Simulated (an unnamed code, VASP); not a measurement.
# Ge3Te2S in VASP and in the unnamed code

Contents of INCAR:

```
PREC = Accurate
ENCUT = 600
EDIFF = 1E-6
ISMEAR = 0
SIGMA = 0.1
LREAL = False
LASPH = True
NELM = 80
ALGO = Normal
ISIF = 3
LWAVE = False
LCHARG = False
GGA = PE
IBRION = 2
NSW = 90
EDIFFG = -0.04
```

KPOINTS

```
regular mesh
0
Gamma
  3 3 4
```

The input POSCAR:

```
Ge3Te2S
1.0
    6.7252263200      0.0000000000      0.0000000000
   -3.3626131600      5.8242168400      0.0000000000
    0.0000000000      0.0000000000      4.5627229300
Ge Te S
3 2 1
Direct
    0.5000000000      0.0000000000      0.5000000000
    0.0000000000      0.5000000000      0.5000000000
    0.5000000000      0.5000000000      0.5000000000
    0.3333333300      0.6666666700      0.5000000000
    0.6666666700      0.3333333300      0.5000000000
    0.0000000000      0.0000000000      0.5000000000
```

Input for the unnamed code:

```yaml
crystal:
  lattice:
    - [6.72522632, 0.0, 0.0]
    - [-3.36261316, 5.82421684, 0.0]
    - [0.0, 0.0, 4.56272293]
  atoms:
    - { symbol: Ge, position: [0.5, 0.0, 0.5] }
    - { symbol: Ge, position: [0.0, 0.5, 0.5] }
    - { symbol: Ge, position: [0.5, 0.5, 0.5] }
    - { symbol: Te, position: [0.33333333, 0.66666667, 0.5] }
    - { symbol: Te, position: [0.66666667, 0.33333333, 0.5] }
    - { symbol: S, position: [0.0, 0.0, 0.5] }
basis:
  ecutwfc: 420
kpoints:
  mp_grid: { grid: [3, 3, 4] }
hamiltonian:
  xc: pbe
scf:
  occupations: { method: gaussian, width: 0.1 }
  lower_state_search: "off"
output:
  forces: true
  stress: true
  eigenvalues: true
relax:
  adjacent_minimum: "off"
  f_tol: 0.04
  max_steps: 70
  cell: { stress_tol: 0.4 }
```

Alike in both runs: task relaxation of cell and atoms; functional PBE; k mesh 3 × 3 × 4; occupations gaussian, width 0.1 eV; no spin polarisation.

|  | VASP | unnamed code |
| --- | --- | --- |
| version | VASP 6.6.1 | unnamed code |
| potentials or method | VASP PAW PBE potentials, release 64 (Ge_d, Te, S) | scalar-relativistic, plane waves, PAW |
| plane-wave cutoff (eV) | 600 | 420 |
| valence electrons in the cell | 60 | 80 |

```tsv
	VASP	unnamed code	unnamed code less VASP
gap on the k mesh at the Fermi level, each at its own relaxed structure (eV)	none	none	-
relaxed volume (Å³/atom)	39.52	39.52	+0.005
relaxed length of the cell vector where the two differ most in proportion (Å)	2.860	2.858	-0.0025
```

A gap of «none» marks a metal or a gap that the smearing closes. VASP's potentials hold 60 valence electrons a cell and the unnamed code's 80, so a difference there can come from the potentials and not from the codes.

Spin-orbit coupling is off throughout. Noted on VASP's run: the volume moved by over 15 %.

How long it took:

- unnamed code: 200 s of wall time on 1 thread of an Intel Xeon at 2.7 GHz, started by `dft run input.yaml --threads 1 --pin off --max-ram 2560MiB --backend cpu --events-out ev --progress --plain --runs-dir out`.

Each run was timed once on a host shared with other jobs, which can slow it. The unnamed code's time covers its whole relaxation, of 21 steps. The unnamed code was a development build. These times show the scale of the cost.
